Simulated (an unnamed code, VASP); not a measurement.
One calculation of MgO, two programs

```
Mg O
1.0
     3.30187    0.00000    0.00000
    -1.65093    2.85950    0.00000
     0.00000    0.00000   28.00000
Mg O
1 1
Direct
  0.33333 0.66667 0.50000
  0.66667 0.33333 0.50000
```

Alike in both runs: functional PBE; k mesh 9 × 9 × 1; occupations gaussian, width 0.02 eV; no spin polarisation.

The unnamed code relaxed the structure, and its values are those at the end. VASP's run is a single point on that final structure, the one shown.

|  | VASP | unnamed code |
| --- | --- | --- |
| version | VASP 6.6.1 | unnamed code |
| potentials or method | VASP PAW PBE potentials, release 64 (Mg, O), cutoff 520 eV | scalar-relativistic, plane waves, PAW |
| valence electrons in the cell | 8 | 16 |

The unnamed code gave:

| Item | Value |
| --- | --- |
| gap on the k mesh at the Fermi level (eV) | 3.38 |
| least direct gap on the mesh (eV) | 3.70 |

Question: What did VASP give for the same quantities?

Answer: gap on the k mesh at the Fermi level (eV): 3.37; least direct gap on the mesh (eV): 3.70.

VASP's potentials hold 8 valence electrons a cell and the unnamed code's 16, so a difference there can come from the potentials and not from the codes. The unnamed code's warnings: structure snapped to symmetry.

Run times:

|  | unnamed code | VASP |
| --- | --- | --- |
| wall time | 10 s | not given |
| run on | 1 thread | 1 core |
| processor | Arm Neoverse V1 | Intel Xeon Platinum 8259CL (Skylake/Cascade Lake) |
| launch command | `dft run input.yaml --threads 1 --pin off --max-ram 3072MiB --backend cpu --events-out ev --progress --plain --runs-dir out` | `mpirun -np 1 vasp_std > vasp.out` |

Each time is that of a single run on a shared host, so it is rough. The unnamed code's time covers its whole relaxation, of 2 steps. The unnamed code was a development build.
